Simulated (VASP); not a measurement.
# Re (P6_3/mmc) in VASP: a series of runs, part 2 of 2

VASP 6.6.1.

## Step 5: Single point, PBE

This run uses another cell than the first one, of 14.84 Å³/atom.

INCAR reads:

```
SYSTEM = Re
ALGO = Fast
EDIFF = 1E-7
ENCUT = 520
GGA = PE
ISIF = 2
ISMEAR = 0
LASPH = .True.
LCHARG = .False.
LREAL = .False.
LWAVE = .False.
NBANDS = 14
NELM = 80
PREC = Accurate
SIGMA = 0.15
```

KPOINTS reads:

```
k-points
0
Gamma
  18 18 10
  0 0 0
```

POSCAR reads:

```
Re
1.0
    2.8211000000      0.0000000000      0.0000000000
   -1.4105500000      2.4431442666      0.0000000000
    0.0000000000      0.0000000000      4.3049000000
Re
2
Direct
    0.3333333333      0.6666666667      0.2500000000
    0.6666666667      0.3333333333      0.7500000000
```

Potentials or basis: VASP PAW PBE potentials, release 64 (Re).

On the command line:

```console
$ cat potpaw_PBE.64/Re/POTCAR > POTCAR
$ mpirun -np 1 vasp_std > vasp.out
```

OUTCAR:

```text
SYSTEM = Re
   EDIFF = 1E-7
   ENCUT = 520
   GGA = PE
   ISIF = 2
   ISMEAR = 0
   LASPH = .True.
   LREAL = .False.
   NELM = 80
   PREC = Accurate

 ion  position               nearest neighbor table
   1  0.333  0.667  0.250-   2 2.70   2 2.70   2 2.70   2 2.70   2 2.70   2 2.70
   2  0.667  0.333  0.750-   1 2.70   1 2.70   1 2.70   1 2.70   1 2.70   1 2.70

  LATTYP: Found a hexagonal cell.
 ALAT       =     2.8211000000
 C/A-ratio  =     1.5259650491

  Lattice vectors:

 A1 = (   2.8211000000,   0.0000000000,   0.0000000000)
 A2 = (  -1.4105500000,   2.4431442666,   0.0000000000)
 A3 = (   0.0000000000,   0.0000000000,   4.3049000000)

Analysis of symmetry for initial positions (statically):
=====================================================================
 Subroutine PRICEL returns:
 Original cell was already a primitive cell.

 Routine SETGRP: Setting up the symmetry group for a
 hexagonal supercell.

 Subroutine GETGRP returns: Found 24 space group operations
 (whereof 12 operations were pure point group operations)
 out of a pool of 24 trial point group operations.

The static configuration has the point symmetry D_3d.
 The point group associated with its full space group is D_6h.

Analysis of symmetry for dynamics (positions and initial velocities):
=====================================================================
 Subroutine PRICEL returns:
 Original cell was already a primitive cell.

 Routine SETGRP: Setting up the symmetry group for a
 hexagonal supercell.

 Subroutine GETGRP returns: Found 24 space group operations
 (whereof 12 operations were pure point group operations)
 out of a pool of 24 trial point group operations.

The dynamic configuration has the point symmetry D_3d.
 The point group associated with its full space group is D_6h.

 Subroutine INISYM returns: Found 24 space group operations
 (whereof 12 operations are pure point group operations),
 and found     1 'primitive' translations

----------------------------------------------------------------------------------------

                                     Primitive cell

  volume of cell :      29.6709

  direct lattice vectors                    reciprocal lattice vectors
     2.821100000  0.000000000  0.000000000     0.354471660  0.204654308  0.000000000
    -1.410550000  2.443144267  0.000000000     0.000000000  0.409308617  0.000000000
     0.000000000  0.000000000  4.304900000     0.000000000  0.000000000  0.232293433

  length of vectors
     2.821100000  2.821100000  4.304900000     0.409308617  0.409308617  0.232293433

  position of ions in fractional coordinates (direct lattice)
     0.333333333  0.666666667  0.250000000
     0.666666667  0.333333333  0.750000000

  ion indices of the primitive-cell ions
   primitive index   ion index
                 1           1
                 2           2

----------------------------------------------------------------------------------------

 KPOINTS: k-points

Automatic generation of k-mesh.
 Grid dimensions read from file:
 generate k-points for:   18   18   10

 Generating k-lattice:

[... 41 lines left out ...]
  0.388889  0.111111  0.000000     12.000000
 [... further k-points ...]
   k-points           NKPTS =    222   k-points in BZ     NKDIM =    222   number of bands    NBANDS=     14
   number of dos      NEDOS =    301   number of ions     NIONS =      2
   total plane-waves  NPLWV =  18432
   dimension x,y,z NGX =    24 NGY =   24 NGZ =   32
   dimension x,y,z NGXF=    48 NGYF=   48 NGZF=   64
   ions per type =               2
   NGX,Y,Z   is equivalent  to a cutoff of  14.14, 14.14, 12.36 a.u.
   NGXF,Y,Z  is equivalent  to a cutoff of  28.29, 28.29, 24.72 a.u.
 SYSTEM =  Re
   PREC   = accura    normal or accurate (medium, high low for compatibility)
   ISTART =      0    job   : 0-new  1-cont  2-samecut
   ICHARG =      2    charge: 1-file 2-atom 10-const
   ISPIN  =      1    spin polarized calculation?
   LNONCOLLINEAR =      F non collinear calculations
   LSORBIT =      F    spin-orbit coupling
   LASPH  =      T    aspherical Exc in radial PAW
   ENCUT  =  520.0 eV  38.22 Ry    6.18 a.u.   5.25  5.25  8.00*2*pi/ulx,y,z
   NELM   =     80;   NELMIN=  2; NELMDL= -5     # of ELM steps
   EDIFF  = 0.1E-06   stopping-criterion for ELM
   LREAL  =      F    real-space projection
   EDIFFG = 0.1E-05   stopping-criterion for IOM
   NSW    =      0    number of steps for IOM
   IBRION =     -1    ionic relax: 0-MD 1-quasi-New 2-CG
   NFREE  =      0    steps in history (QN), initial steepest desc. (CG)
   ISIF   =      2    stress and relaxation
   ISYM   =      2    0-nonsym 1-usesym 2-fastsym
   POTIM  = 0.5000    time-step for ionic-motion
   TEBEG  =    0.0;   TEEND  =   0.0 temperature during run
   PSTRESS=    0.0 pullay stress
   NELECT =      14.0000    total number of electrons
   NUPDOWN=      -1.0000    fix difference up-down
   EMIN   =  10.00;   EMAX   =-10.00  energy-range for DOS
   EFERMI =   0.00;   METHOD = LEGACY
   ISMEAR =     0;   SIGMA  =   0.15  broadening in eV -4-tet -1-fermi 0-gaus
   EFERMI_NEDOS =   21; number of points for ismear=-14 and -15
   IALGO  =     68    algorithm
   IMIX   =      4    mixing-type and parameters
     AMIX     =   0.40;   BMIX     =  1.00
     AMIX_MAG =   1.60;   BMIX_MAG =  1.00
  volume/ion in A,a.u.               =      14.84       100.11
  Fermi-wavevector in a.u.,A,eV,Ry     =   1.274502  2.408460 22.100707  1.624356
  Thomas-Fermi vector in A             =   2.407267
   LORBIT       =      0    0 simple, 1 ext, 2 COOP (PROOUT), +10 PAW based schemes
   GGA     = PE    functional components
   LHFCALC =     F    Hartree Fock is set to
   AEXX    =    0.0000 exact exchange contribution
   IVDW    =     0    specifies the selected vdW correction
   LEPSILON=     F    determine dielectric tensor
   LRPA    =     F    only Hartree local field effects (RPA)
 non-spin polarized calculation
 RMM-DIIS sequential band-by-band and
 Gauss-broadening in eV      SIGMA  =   0.15
  energy-cutoff  :      520.00
  volume of cell :       29.67
 maximum number of plane-waves:       812
 NGX is ok and might be reduce to    24

 number of electron      14.0000001 magnetization

 Free energy of the ion-electron system (eV)
  ---------------------------------------------------
  ext. energy  EPLUGINS =         0.00000000
  ---------------------------------------------------
  free energy    TOTEN  =       -24.77636830 eV

  energy without entropy =      -24.75423400  energy(sigma->0) =      -24.76530115

 E-fermi :   7.7395     XC(G=0): -13.6784

 val. band max:        7.7358621968   @ k =   0.0000   0.0000   0.2000
 cond. band min:       7.7495049954   @ k =   0.3889   0.2222   0.2000
 fundamental gap:      0.0136427986
 Fermi energy:         7.7395480216

 k-point     1 :       0.0000    0.0000    0.0000
  band No.  band energies     occupation
      1      -2.0210      2.00000
      2       1.2838      2.00000
      3       6.1083      2.00000
      4       6.1083      2.00000
      5       6.9192      2.00000
      6       7.1021      2.00000
      7       7.1021      2.00000
      8       7.4710      1.98866
      9       7.4710      1.98866
     10       9.0481      0.00000
     11      11.1005      0.00000
     12      11.1005      0.00000
     13      18.3240      0.00000
     14      21.6396      0.00000
[... 377 lines left out ...]
      1       2.1976      2.00000
      2       2.3287      2.00000
      3       2.7681      2.00000
      4       5.2813      2.00000
      5       5.4488      2.00000
      6       6.7673      2.00000
      7       7.5129      1.96738
      8      11.0244      0.00000
      9      11.2760      0.00000
     10      12.2769      0.00000
     11      12.9929      0.00000
     12      15.5717      0.00000
     13      18.1408      0.00000
     14      18.5515      0.00000

 [... further k-points ...]

------------------------ aborting loop because EDIFF is reached ----------------------------------------

  FORCE on cell =-STRESS in cart. coord.  units (eV):
  Direction    XX          YY          ZZ          XY          YZ          ZX
  --------------------------------------------------------------------------------------
  -------------------------------------------------------------------------------------
  Total       -0.7212616     -0.7212616      3.5180456      0.0000000      0.0000000     -0.0000000
  in kB      -38.9468832    -38.9468832    189.9684110      0.0000000      0.0000000     -0.0000000
  external PRESSURE =      37.3582149 kB  Pullay stress =       0.0000000 kB

 VOLUME and BASIS-vectors are now :
 -----------------------------------------------------------------------------
  energy-cutoff  :      520.00
  volume of cell :       29.67
      direct lattice vectors                 reciprocal lattice vectors
     2.821100000  0.000000000  0.000000000     0.354471660  0.204654308  0.000000000
    -1.410550000  2.443144267  0.000000000     0.000000000  0.409308617  0.000000000
     0.000000000  0.000000000  4.304900000     0.000000000  0.000000000  0.232293433

 POSITION                                       TOTAL-FORCE (eV/Angst)
 -----------------------------------------------------------------------------------
     -0.00000      1.62876      1.07622         0.000000      0.000000      0.000000
      1.41055      0.81438      3.22867         0.000000     -0.000000      0.000000
 -----------------------------------------------------------------------------------
    total drift:                                0.000000     -0.000000     -0.000000

  FREE ENERGIE OF THE ION-ELECTRON SYSTEM (eV)
  ---------------------------------------------------
  free  energy   TOTEN  =       -24.7763682988 eV

  energy  without entropy=      -24.7542340042  energy(sigma->0) =      -24.76530115
```

OSZICAR:

```text
N       E                     dE             d eps       ncg     rms          rms(c)
DAV:   1     0.202923173628E+02    0.20292E+02   -0.67728E+03 12416   0.124E+03
DAV:   2    -0.251045582574E+02   -0.45397E+02   -0.39972E+02 10234   0.281E+02
DAV:   3    -0.261477667977E+02   -0.10432E+01   -0.10143E+01  9614   0.431E+01
DAV:   4    -0.261581352322E+02   -0.10368E-01   -0.10356E-01  9786   0.306E+00
DAV:   5    -0.261583405918E+02   -0.20536E-03   -0.20533E-03  9556   0.709E-01    0.422E+01
RMM:   6    -0.250760086216E+02    0.10823E+01   -0.18765E-01  6525   0.210E+01    0.163E+01
RMM:   7    -0.247824254818E+02    0.29358E+00   -0.23677E+00  9337   0.219E+01    0.135E+00
RMM:   8    -0.247795838932E+02    0.28416E-02   -0.78108E-02  9115   0.401E+00    0.805E-01
RMM:   9    -0.247771132291E+02    0.24707E-02   -0.14860E-02  9725   0.772E-01    0.149E-01
RMM:  10    -0.247762952589E+02    0.81797E-03   -0.77269E-04  7548   0.105E+00    0.931E-02
RMM:  11    -0.247763694404E+02   -0.74181E-04   -0.15562E-03  9681   0.321E-01    0.147E-02
RMM:  12    -0.247763696615E+02   -0.22109E-06   -0.90772E-05  9705   0.630E-02    0.377E-03
RMM:  13    -0.247763696692E+02   -0.76816E-08   -0.64136E-06  9337   0.186E-02    0.644E-03
RMM:  14    -0.247763683869E+02    0.12822E-05   -0.45961E-07  6145   0.213E-02    0.891E-03
RMM:  15    -0.247763682540E+02    0.13297E-06   -0.62667E-08  6157   0.245E-02    0.148E-02
RMM:  16    -0.247763682988E+02   -0.44833E-07   -0.44088E-07  5777   0.379E-02
   1 F= -.24776368E+02 E0= -.24765301E+02  d E =-.221343E-01
```

stdout:

```text
POSCAR found type information on POSCAR Re
 POSCAR found :  1 types and       2 ions
 scaLAPACK will be used
 LDA part: xc-table for (Slater+PW92), standard interpolation
 POSCAR, INCAR and KPOINTS ok, starting setup
 FFT: planning ... GRIDC
 FFT: planning ... GRID_SOFT
 FFT: planning ... GRID
 WAVECAR not read
 entering main loop
```

It took 40 s on 1 thread of Intel Xeon 6975P-C (Granite Rapids), shared host; peak memory 0.2 GiB.

What came out:

| Property | Result |
| --- | --- |
| Free energy | -24.7764 eV |
| Pressure | 3.7 GPa |
| Band gap on the k mesh | zero (bands 7 and 8 overlap by 3.39 eV) |

Caveat: the stress differs along the axes, from -4 to 19 GPa; spin-orbit coupling is left out, which moves the levels of the heavy elements.

## Step 6: Single point, PBE

This run uses another cell than the first one, of 13.75 Å³/atom.

INCAR reads:

```
PREC = Accurate
ENCUT = 520
EDIFF = 1E-6
ISMEAR = 0
SIGMA = 0.15
LREAL = False
LASPH = True
NELM = 80
ALGO = Fast
ISIF = 2
LWAVE = False
LCHARG = False
GGA = PE
NBANDS = 14
```

KPOINTS reads:

```
regular mesh
0
Gamma
  18 18 10
```

POSCAR reads:

```
Re
1.0
    2.7748241524      0.0000000000      0.0000000000
   -1.3874120762      2.4030682070      0.0000000000
    0.0000000000      0.0000000000      4.1255000000
Re
2
Direct
    0.3333333333      0.6666666667      0.2500000000
    0.6666666667      0.3333333333      0.7500000000
```

Potentials or basis: VASP PAW PBE potentials, release 64 (Re).

On the command line:

```console
$ cat potpaw_PBE.64/Re/POTCAR > POTCAR
$ mpirun -np 1 vasp_std > vasp.out
```

Run time: 70 s. Hardware: 1 thread of AMD EPYC 7R43 (Zen 3), shared host; peak memory 0.16 GiB.

The run converged. Its results:

```yaml
Free_energy: -24.4001 eV
Pressure: 39.7 GPa
Band_gap_on_the_k_mesh: zero (bands 7 and 8 overlap by 3.70 eV)
```

Stress tensor (GPa, compression positive):
```
25.98  0.00  0.00
 0.00 25.98  0.00
 0.00  0.00 67.22
```

Levels at points of the mesh, in eV from the Fermi level:
```
           k point  band 5  band 6  band 7  band 8  band 9  band 10
(0.00, 0.00, 0.00)   -0.74   -0.74   -0.64   -0.61   -0.61     1.86
(0.50, 0.00, 0.00)   -2.07   -0.72    0.05    3.61    4.50     5.45
(0.00, 0.00, 0.50)   -2.35   -2.35   -2.00   -2.00    2.98     2.98
(0.50, 0.00, 0.50)    0.04    0.04    1.05    1.05    4.15     4.15
```

Caveat: the stress differs along the axes, from 26 to 67 GPa; spin-orbit coupling is left out, which moves the levels of the heavy elements.

## Step 7: Overview

| cell | gap on the mesh (eV) | pressure (GPa) |
| --- | --- | --- |
| a = 2.682, b = 2.682, c = 4.664 Å, angles 90.0, 90.0, 120.0°, 2 atoms | none | 13.0 |
| a = 2.636, b = 2.636, c = 4.843 Å, angles 90.0, 90.0, 120.0°, 2 atoms | none | 16.6 |
| a = 2.867, b = 2.867, c = 4.125 Å, angles 90.0, 90.0, 120.0°, 2 atoms | none | 11.3 |
| a = 2.821, b = 2.821, c = 4.305 Å, angles 90.0, 90.0, 120.0°, 2 atoms | none | 3.7 |
| a = 2.775, b = 2.775, c = 4.125 Å, angles 90.0, 90.0, 120.0°, 2 atoms | none | 39.7 |

Alike in all rows: task single point; level PBE; potentials or basis VASP PAW PBE potentials, release 64 (Re); no spin polarisation; k mesh 18 × 18 × 10; cutoff (eV) 520; smearing gaussian 0.15 eV.

Caveats: spin-orbit coupling is left out, which moves the levels of the heavy elements; the stress differs along the axes, from -12 to 26 GPa (at least some runs); the stress differs along the axes, from -27 to 38 GPa (at least some runs); the stress differs along the axes, from -3 to 39 GPa (at least some runs); the stress differs along the axes, from -4 to 19 GPa (at least some runs); the stress differs along the axes, from 26 to 67 GPa (at least some runs).

Total energies depend on the potentials used, so only differences within one code and one set of settings carry meaning.

The gap in the log of VASP goes by the Fermi energy; the results here count the filled bands.